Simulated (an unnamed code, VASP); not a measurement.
**MnS: VASP beside the unnamed code**

File INCAR:

```
PREC = Accurate ; ENCUT = 600
EDIFF = 1E-6 ; ISMEAR = -1
SIGMA = 0.05 ; LREAL = False
LASPH = True ; NELM = 150
ALGO = Normal ; ISIF = 3
LWAVE = False ; LCHARG = False
ISPIN = 2 ; MAGMOM = 4 0
LORBIT = 11 ; LMAXMIX = 4
LDAU = True ; LDAUTYPE = 2
LDAUL = 2 -1 ; LDAUU = 1 0
LDAUJ = 0 0 ; LDAUPRINT = 1
IBRION = 2 ; NSW = 60
EDIFFG = -0.01
```

Contents of KPOINTS:

```
regular mesh
0
Gamma
  9 9 9
```

The input POSCAR:

```
MnS
1.0
    0.0000000000      2.6045000000      2.6045000000
    2.6045000000      0.0000000000      2.6045000000
    2.6045000000      2.6045000000      0.0000000000
Mn S
1 1
Direct
    0.0000000000      0.0000000000      0.0000000000
    0.5000000000      0.5000000000      0.5000000000
```

input.yaml

```yaml
crystal:
  lattice:
    - [0.0, 2.6045, 2.6045]
    - [2.6045, 0.0, 2.6045]
    - [2.6045, 2.6045, 0.0]
  atoms:
    - { symbol: Mn, position: [0.0, 0.0, 0.0], spin: 4.0 }
    - { symbol: S, position: [0.5, 0.5, 0.5] }
hamiltonian:
  xc: lda
  pseudopotentials: { kind: paw }
  hubbard: { sites: [{ species: Mn, l: d, u_eff: 1.0 }] }
magnetization:
  spin_polarized: true
kpoints:
  mp_grid: { grid: [9, 9, 9] }
scf:
  occupations: { method: fermi_dirac, width: 0.05 }
output:
  forces: true
  stress: true
  eigenvalues: true
relax:
  f_tol: 0.01
  max_steps: 40
  cell: { stress_tol: 0.05 }
```

Alike in both runs: task relaxation of cell and atoms; functional LDA; k mesh 9 × 9 × 9; occupations fermi-dirac, width 0.05 eV; collinear spin; Hubbard terms Mn d U = 1.0 eV.

|  | VASP | unnamed code |
| --- | --- | --- |
| version | VASP 6.6.1 | unnamed code |
| potentials or method | VASP PAW LDA potentials, release 64 (Mn_pv, S) | unnamed-code PAW |
| plane-wave cutoff (eV) | 600 | 420 |
| valence electrons in the cell | 19 | 21 |

The unnamed code gave:

- gap on the k mesh at the Fermi level, each at its own relaxed structure (eV): none
- net moment per atom (μB): 2.20
- size of the moment on the site where the two differ most (μB): 3.90
- relaxed volume (Å³/atom): 15.27
- relaxed cell length with the largest relative difference (Å): 3.508

Task: Estimate VASP's values.

Result: gap on the k mesh at the Fermi level, each at its own relaxed structure (eV): none; net moment per atom (μB): 2.03; size of the moment on the site where the two differ most (μB): 3.77; relaxed volume (Å³/atom): 14.63; relaxed cell length with the largest relative difference (Å): 3.459.

The net moments are unlike, so the other rows may belong to different states. LDA's correlation is that of Perdew and Zunger in VASP and of Perdew and Wang (1992) in the unnamed code. Site moments also hang on the region over which each program counts them. The programs project onto different local orbitals, so the same U acts differently, and such runs can settle in different states. A gap of «none» marks a metal or a gap that the smearing closes. VASP's potentials hold 19 valence electrons a cell and the unnamed code's 21, so a difference there can come from the potentials and not from the codes.

Noted on VASP's run: the volume moved by over 15 %. Noted on the unnamed code's run: the magnetic or orbital state may not be the lowest; the plane-wave basis is chosen anew once the cell has moved, so the energies of steps on either side of that aren't comparable.

Wall times: LDA+U cell relaxation in the unnamed code, 8.8 s on 2 threads of Arm Neoverse V2. The hosts were shared, so the times are rough. The unnamed code was a development build.
